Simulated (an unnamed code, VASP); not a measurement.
**One calculation of Cu, two programs**

INCAR

```
SYSTEM = Cu
PREC = Accurate ; ENCUT = 520
EDIFF = 1E-7 ; ISMEAR = 0
SIGMA = 0.15 ; LREAL = .FALSE.
LASPH = .TRUE. ; NELM = 60
ALGO = Normal ; ISIF = 2
LWAVE = .FALSE. ; LCHARG = .TRUE.
GGA = PS ; LELF = .TRUE.
LVHAR = .TRUE. ; NBANDS = 12
```

The input KPOINTS:

```
regular mesh
0
G
  24 24 24
  0 0 0
```

Contents of POSCAR:

```
Cu
1.0
    0.0000000000      2.0572216163      1.2293956379
    2.0572216163      0.0000000000      1.2293956379
    2.0572216163      2.0572216163      0.0000000000
Cu
1
Direct
    0.0000000000      0.0000000000      0.0000000000
```

Input for the unnamed code:

```yaml
crystal:
  lattice:
    - [0.0, 2.0572216163, 1.2293956379]
    - [2.0572216163, 0.0, 1.2293956379]
    - [2.0572216163, 2.0572216163, 0.0]
  atoms:
    - { symbol: Cu, position: [0.0, 0.0, 0.0] }
basis:
  ecutwfc: 520.0
kpoints:
  mp_grid: { grid: [24, 24, 24] }
hamiltonian:
  xc: pbesol
  pseudopotentials: { kind: paw, paw: { folder: soft_1 } }
scf:
  occupations: { method: gaussian, width: 0.15 }
output:
  forces: true
  stress: true
  eigenvalues: true
```

Alike in both runs: task single point; functional PBEsol; k mesh 24 × 24 × 24; occupations gaussian, width 0.15 eV; no spin polarisation.

|  | VASP | unnamed code |
| --- | --- | --- |
| version | VASP 6.6.1 | unnamed code |
| potentials or method | VASP PAW PBE potentials, release 64 (Cu) | scalar-relativistic, plane waves, PAW |
| plane-wave cutoff (eV) | 520 | 520 |
| valence electrons in the cell | 11 | 19 |

The unnamed code gave:

| Quantity | Value |
| --- | --- |
| gap on the k mesh at the Fermi level (eV) | none |
| pressure (GPa) | 19.3 |
| traceless stress, the component that is largest in VASP (GPa) | 6.44 |

Problem. Estimate VASP's values.

Solution. gap on the k mesh at the Fermi level (eV): none; pressure (GPa): 20.1; traceless stress, the component that is largest in VASP (GPa): 6.47.

VASP's potentials were made for PBE, not for PBEsol, and the unnamed code warns of the same on its side. A gap of «none» marks a metal or a gap that the smearing closes. The functional is the same, so the differences come from potentials, cutoffs and numerics. VASP's potentials hold 11 valence electrons a cell and the unnamed code's 19, so a difference there can come from the potentials and not from the codes.

Time and hardware:

|  | unnamed code | VASP |
| --- | --- | --- |
| wall time | 26 s | not given |
| run on | 1 thread | 1 core |
| processor | Arm Neoverse N1 | Intel Xeon 8259CL |
| launch command | `dft run input.yaml --threads 1 --pin off --max-ram 2048MiB --backend cpu --events-out ev --progress --plain --runs-dir out` | `mpirun -np 1 vasp_std > vasp.out` |

Each run was timed once on a host shared with other jobs, which can slow it. A time includes anything else that the run computed. The unnamed code was a development build.
